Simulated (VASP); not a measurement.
# C (P6_3/mmc) in VASP: notebook, part 2 of 2

VASP 6.6.1. Earlier steps stand in the parts before.

### Step 5. Single point, PBEsol (7.24 Å³/atom)

This run uses another cell than the first one, of 7.24 Å³/atom.

INCAR reads:

```
PREC     = Accurate       # precision mode
ENCUT    = 600            # plane-wave cutoff, eV
EDIFF    = 1E-6           # SCF threshold, eV
ISMEAR   = -1             # smearing method
SIGMA    = 0.03           # smearing width, eV
LREAL    = False          # projectors in reciprocal space
LASPH    = True           # aspherical terms in the spheres
NELM     = 120            # most SCF steps
ALGO     = Normal         # electronic algorithm
ISIF     = 2              # what is computed and relaxed
LWAVE    = False          # write WAVECAR
LCHARG   = False          # write CHGCAR
GGA      = PS             # functional
NBANDS   = 11             # bands
GGA_COMPAT= False
```

KPOINTS reads:

```
Automatic mesh
0
Gamma
  17 17 9
```

POSCAR reads:

```
C
1.0
    2.1582325655      0.0000000000      0.0000000000
   -1.0791162828      1.8690842290      0.0000000000
    0.0000000000      0.0000000000      3.5880860547
C
2
Direct
    0.3333333333      0.6666666667      0.2500000000
    0.6666666667      0.3333333333      0.7500000000
```

Potentials or basis: VASP PAW PBE potentials, release 64 (C).

On the command line:

```bash
$ cat potpaw_PBE.64/C/POTCAR > POTCAR
$ mpirun -np 1 vasp_std > vasp.out
```

OUTCAR:

```text
PREC = Accurate
   ENCUT = 600
   EDIFF = 1E-6
   ISMEAR = -1
   LREAL = False
   LASPH = True
   NELM = 120
   ISIF = 2
   GGA = PS

 ion  position               nearest neighbor table
   1  0.333  0.667  0.250-
   2  0.667  0.333  0.750-

  LATTYP: Found a hexagonal cell.
 ALAT       =     2.1582325655
 C/A-ratio  =     1.6625113123

  Lattice vectors:

 A1 = (   2.1582325655,   0.0000000000,   0.0000000000)
[... 520 lines left out ...]
     11      31.8529      0.00000

 [... further k-points ...]

------------------------ aborting loop because EDIFF is reached ----------------------------------------

  FORCE on cell =-STRESS in cart. coord.  units (eV):
  Direction    XX          YY          ZZ          XY          YZ          ZX
  --------------------------------------------------------------------------------------
  -------------------------------------------------------------------------------------
  Total       -1.1503141     -1.1503141     -1.2053516      0.0000000      0.0000000     -0.0000000
  in kB     -127.3318545   -127.3318545   -133.4241274      0.0000000      0.0000000     -0.0000000
  external PRESSURE =    -129.3626121 kB  Pullay stress =       0.0000000 kB

 VOLUME and BASIS-vectors are now :
 -----------------------------------------------------------------------------
  energy-cutoff  :      600.00
  volume of cell :       14.47
      direct lattice vectors                 reciprocal lattice vectors
     2.158232566  0.000000000  0.000000000     0.463342096  0.267510684  0.000000000
    -1.079116283  1.869084229  0.000000000     0.000000000  0.535021367  0.000000000
     0.000000000  0.000000000  3.588086055     0.000000000  0.000000000  0.278700116

 POSITION                                       TOTAL-FORCE (eV/Angst)
 -----------------------------------------------------------------------------------
     -0.00000      1.24606      0.89702         0.000000     -0.000000      0.000000
      1.07912      0.62303      2.69106        -0.000000      0.000000      0.000000
 -----------------------------------------------------------------------------------
    total drift:                                0.000000     -0.000000      0.000000

  FREE ENERGIE OF THE ION-ELECTRON SYSTEM (eV)
  ---------------------------------------------------
  free  energy   TOTEN  =       -10.5223775406 eV

  energy  without entropy=      -10.5206838150  energy(sigma->0) =      -10.52153068
```

OSZICAR:

```text
N       E                     dE             d eps       ncg     rms          rms(c)
DAV:   1     0.757560747276E+01    0.75756E+01   -0.47360E+03  3670   0.759E+02
DAV:   2    -0.101039362163E+02   -0.17680E+02   -0.16843E+02  5163   0.113E+02
DAV:   3    -0.105323374609E+02   -0.42840E+00   -0.42642E+00  4452   0.137E+01
DAV:   4    -0.105334231349E+02   -0.10857E-02   -0.10856E-02  4155   0.796E-01
DAV:   5    -0.105334243841E+02   -0.12491E-05   -0.12486E-05  4404   0.279E-02    0.136E+00
DAV:   6    -0.105249432303E+02    0.84812E-02   -0.58708E-03  4188   0.501E-01    0.751E-01
DAV:   7    -0.105223401875E+02    0.26030E-02   -0.75253E-03  4134   0.575E-01    0.607E-02
DAV:   8    -0.105223774853E+02   -0.37298E-04   -0.94217E-05  4371   0.808E-02    0.569E-03
DAV:   9    -0.105223775406E+02   -0.55293E-07   -0.26266E-07  2915   0.430E-03
   1 F= -.10522378E+02 E0= -.10521531E+02  d E =-.169373E-02
```

It took 34 s on 1 thread of Intel Xeon 8481C, shared host; peak memory 0.14 GiB.

What came out:

| Property | Result |
| --- | --- |
| Free energy | -10.5224 eV |
| Pressure | -12.9 GPa |
| Band gap on the k mesh | zero (bands 4 and 5 overlap by 10.47 eV) |

Caveat: the cell stands under tension; the PAW data sets were made with another functional, which shifts forces and pressure a little.

### Step 6. Single point, PBE

INCAR reads:

```
  ALGO = Normal
  EDIFF = 1E-6
  ENCUT = 600
  GGA = PE
  GGA_COMPAT = F
  ISIF = 2
  ISMEAR = -1
  LASPH = T
  LCHARG = T
  LELF = T
  LREAL = F
  LVHAR = T
  LWAVE = F
  NBANDS = 11
  NELM = 120
  PREC = Accurate
  SIGMA = 0.03
```

KPOINTS reads:

```
k-points
0
Gamma
  17 17 9
```

POSCAR reads:

```
C
1.0
    2.1302003983      0.0000000000      0.0000000000
   -1.0651001991      1.8448076601      0.0000000000
    0.0000000000      0.0000000000      3.5414822596
C
2
Direct
    0.3333333333      0.6666666667      0.2500000000
    0.6666666667      0.3333333333      0.7500000000
```

Potentials or basis: VASP PAW PBE potentials, release 64 (C).

On the command line:

```bash
$ cat potpaw_PBE.64/C/POTCAR > POTCAR
$ mpirun -np 1 vasp_std > vasp.out
```

OUTCAR:

```text
EDIFF = 1E-6
   ENCUT = 600
   GGA = PE
   ISIF = 2
   ISMEAR = -1
   LASPH = T
   LREAL = F
   NELM = 120
   PREC = Accurate

 ion  position               nearest neighbor table
   1  0.333  0.667  0.250-
   2  0.667  0.333  0.750-

  LATTYP: Found a hexagonal cell.
 ALAT       =     2.1302003983
 C/A-ratio  =     1.6625113123

  Lattice vectors:

[... 520 lines left out ...]
     10      30.4843      0.00000
     11      32.9703      0.00000

 [... further k-points ...]

------------------------ aborting loop because EDIFF is reached ----------------------------------------

  FORCE on cell =-STRESS in cart. coord.  units (eV):
  Direction    XX          YY          ZZ          XY          YZ          ZX
  --------------------------------------------------------------------------------------
  -------------------------------------------------------------------------------------
  Total       -0.0117891     -0.0117891     -0.0082984     -0.0000000      0.0000000      0.0000000
  in kB       -1.3571759     -1.3571759     -0.9553133     -0.0000000      0.0000000      0.0000000
  external PRESSURE =      -1.2232217 kB  Pullay stress =       0.0000000 kB

 VOLUME and BASIS-vectors are now :
 -----------------------------------------------------------------------------
  energy-cutoff  :      600.00
  volume of cell :       13.92
      direct lattice vectors                 reciprocal lattice vectors
     2.130200398  0.000000000  0.000000000     0.469439401  0.271030965  0.000000000
    -1.065100199  1.844807660  0.000000000     0.000000000  0.542061930  0.000000000
     0.000000000  0.000000000  3.541482260     0.000000000  0.000000000  0.282367643

 POSITION                                       TOTAL-FORCE (eV/Angst)
 -----------------------------------------------------------------------------------
     -0.00000      1.22987      0.88537        -0.000000      0.000000      0.000000
      1.06510      0.61494      2.65611         0.000000      0.000000      0.000000
 -----------------------------------------------------------------------------------
    total drift:                               -0.000000      0.000000     -0.000000

  FREE ENERGIE OF THE ION-ELECTRON SYSTEM (eV)
  ---------------------------------------------------
  free  energy   TOTEN  =        -9.4823872877 eV

  energy  without entropy=       -9.4808186457  energy(sigma->0) =       -9.48160297
```

OSZICAR:

```text
N       E                     dE             d eps       ncg     rms          rms(c)
DAV:   1     0.880103609370E+01    0.88010E+01   -0.47887E+03  3654   0.758E+02
DAV:   2    -0.903282061284E+01   -0.17834E+02   -0.16928E+02  5008   0.114E+02
DAV:   3    -0.947927184132E+01   -0.44645E+00   -0.44220E+00  4431   0.143E+01
DAV:   4    -0.948040952411E+01   -0.11377E-02   -0.11376E-02  4158   0.803E-01
DAV:   5    -0.948041078019E+01   -0.12561E-05   -0.12558E-05  4401   0.278E-02    0.123E+00
DAV:   6    -0.948103634138E+01   -0.62556E-03   -0.16979E-03  4185   0.291E-01    0.709E-01
DAV:   7    -0.948233831335E+01   -0.13020E-02   -0.28909E-03  4008   0.393E-01    0.481E-02
DAV:   8    -0.948238745653E+01   -0.49143E-04   -0.88063E-05  4419   0.761E-02    0.506E-03
DAV:   9    -0.948238728766E+01    0.16886E-06   -0.22974E-07  2790   0.402E-03
   1 F= -.94823873E+01 E0= -.94816030E+01  d E =-.156864E-02
```

Wall time 13 s (1 thread of Intel Xeon 8481C, shared host); peak memory 0.14 GiB.

What came out:

- Free energy: -9.4824 eV
- Pressure: -0.1 GPa
- Band gap on the k mesh: zero (bands 4 and 5 overlap by 10.76 eV)

### Step 7. Overview

```tsv
task	level	potentials or basis	cell	gap on the mesh (eV)	pressure (GPa)
single point	PBE	VASP PAW PBE potentials, release 64 (C)	a = 2.130, b = 2.130, c = 3.541 Å, angles 90.0, 90.0, 120.0°, 2 atoms	none	-0.1
single point	LDA	VASP PAW LDA potentials, release 64 (C)	a = 2.158, b = 2.158, c = 3.588 Å, angles 90.0, 90.0, 120.0°, 2 atoms	none	-16.3
relaxation of cell and atoms	PBE	VASP PAW PBE potentials, release 64 (C)	relaxed from a = 2.512, b = 2.512, c = 4.070 Å, angles 90.0, 90.0, 120.0°, 2 atoms	none	0.0
single point	PBEsol	VASP PAW PBE potentials, release 64 (C)	a = 2.158, b = 2.158, c = 3.588 Å, angles 90.0, 90.0, 120.0°, 2 atoms	none	-12.9
```

Alike in all rows: no spin polarisation; k mesh 17 × 17 × 9; cutoff (eV) 600; smearing fermi-dirac 0.03 eV.

Caveats: the cell stands under tension (at least some runs); the volume moved by over 15 % at a fixed basis, so the end points are rough (at least some runs); the PAW data sets were made with another functional, which shifts forces and pressure a little (at least some runs).

Total energies depend on the potentials used, so only differences within one code and one set of settings carry meaning.
